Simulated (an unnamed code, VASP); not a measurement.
One calculation of Fe, two programs

```xyz
3
Lattice="3.9430 0.0000 0.0000 -1.9715 3.4147 0.0000 0.0000 0.0000 14.6097" Properties=species:S:1:pos:R:3 pbc="T T T"
Fe    0.0000    1.1382    6.8871
Fe    0.0000    3.4147    7.3048
Fe    1.9715    2.2765    7.7226
```

Alike in both runs: functional PBEsol; k mesh 11 × 11 × 1; occupations fermi-dirac, width 0.08 eV; collinear spin.

The unnamed code relaxed the structure, and its values are those at the end. VASP's run is a single point on that final structure, the one shown.

|  | VASP | unnamed code |
| --- | --- | --- |
| version | VASP 6.6.1 | unnamed code |
| potentials or method | VASP PAW PBE potentials, release 64 (Fe) | PAW with the unnamed code's default frozen-core files, scalar-relativistic |
| plane-wave cutoff (eV) | 520 | 420 |
| valence electrons in the cell | 24 | 48 |

|  | VASP | unnamed code | unnamed code less VASP |
| --- | --- | --- | --- |
| rms of the force components (eV/Å) | 0.014 | 0.003 | -0.0108 |
| net moment per atom (μB) | 2.43 | 2.42 | -0.009 |
| size of the moment on the site where the two differ most (μB) | 2.11 | 2.05 | -0.058 |

VASP's potentials were made for PBE, not for PBEsol. Site moments also hang on the region over which each program counts them. The functional is the same, so the differences come from potentials, cutoffs and numerics. VASP's potentials hold 24 valence electrons a cell and the unnamed code's 48, so a difference there can come from the potentials and not from the codes. The unnamed code's warnings: stress scf threshold loose.

Cost of the runs:

- unnamed code: 83 s of wall time on 2 threads of an Arm Neoverse V1, started by `dft run input.yaml --threads 2 --pin off --max-ram 4096MiB --backend cpu --events-out ev --progress --plain --runs-dir out`.

Each run was timed once on a shared host, so it is rough. The unnamed code's time covers its whole relaxation, of 6 steps. The unnamed code was a development build.
